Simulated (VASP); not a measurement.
Set up this calculation in VASP 6.6.1, as the native input.

```yaml
Task: relaxation of the atoms
Functional: PBE
Potentials_or_basis: VASP PAW PBE potentials, release 64 (Si, C)
Cutoff: 520 eV
k_mesh: 6 × 6 × 1
Occupations: methfessel-paxton, width 0.05 eV
Spin: no spin polarisation
Dipole_correction: yes
Atoms_held_fixed_from_0: "[0, 1, 4, 5]"
Further_INCAR_settings: ALGO = Normal; EDIFF = 1e-07; NELMDL = -8; IBRION = 2; EDIFFG = -0.03; NSW = 50
```

The structure of SiC lies in POSCAR:

```
SiC
1.0
    3.0760000000      0.0000000000      0.0000000000
   -1.5380000000      2.6638941400      0.0000000000
    0.0000000000      0.0000000000     23.5154800000
Si C
4 4
Selective dynamics
Direct
    0.3333333333      0.6666666667      0.2976762541  F F F
    0.6666666667      0.3333333333      0.4050098063  F F F
    0.3333333333      0.6666666667      0.5123433585  T T T
    0.6666666667      0.3333333333      0.6196769107  T T T
    0.3333333333      0.6666666667      0.3803230893  F F F
    0.6666666667      0.3333333333      0.4876566415  F F F
    0.3333333333      0.6666666667      0.5949901937  T T T
    0.6666666667      0.3333333333      0.7023237459  T T T
```

These files were run (other wordings do the same):

INCAR

```
SYSTEM = SiC
  PREC = Accurate
  ENCUT = 520
  EDIFF = 1E-7
  ISMEAR = 1
  SIGMA = 0.05
  LREAL = .FALSE.
  LASPH = .TRUE.
  NELM = 120
  ALGO = Normal
  ISIF = 2
  LWAVE = .FALSE.
  LCHARG = .FALSE.
  LDIPOL = .TRUE.
  IDIPOL = 3
  DIPOL = 0.5 0.5 0.500
  GGA = PE
  IBRION = 2
  NSW = 50
  EDIFFG = -0.03
  GGA_COMPAT = .FALSE.
  NELMIN = 4
  NELMDL = -8
```

KPOINTS

```
Automatic mesh
0
G
  6 6 1
  0 0 0
```

Potentials or basis: VASP PAW PBE potentials, release 64 (Si, C).

The run is started by

```bash
$ cat potpaw_PBE.64/Si/POTCAR potpaw_PBE.64/C/POTCAR > POTCAR
$ mpirun -np 1 vasp_std > vasp.out
```

Results of the run:

| Item | Value |
| --- | --- |
| Energy gained by relaxing | 4.2 meV/atom |
| Ionic steps | 9 |
| Band gap on the k mesh | zero (bands 16 and 17 overlap by 3.04 eV) |

Caveat: the k points lie up to 0.39 Å⁻¹ apart, too coarse for converged energies and pressures of a metal.

Wall time 13 min on 1 thread of Intel Xeon 8259CL (shared host), peak memory 0.32 GiB.
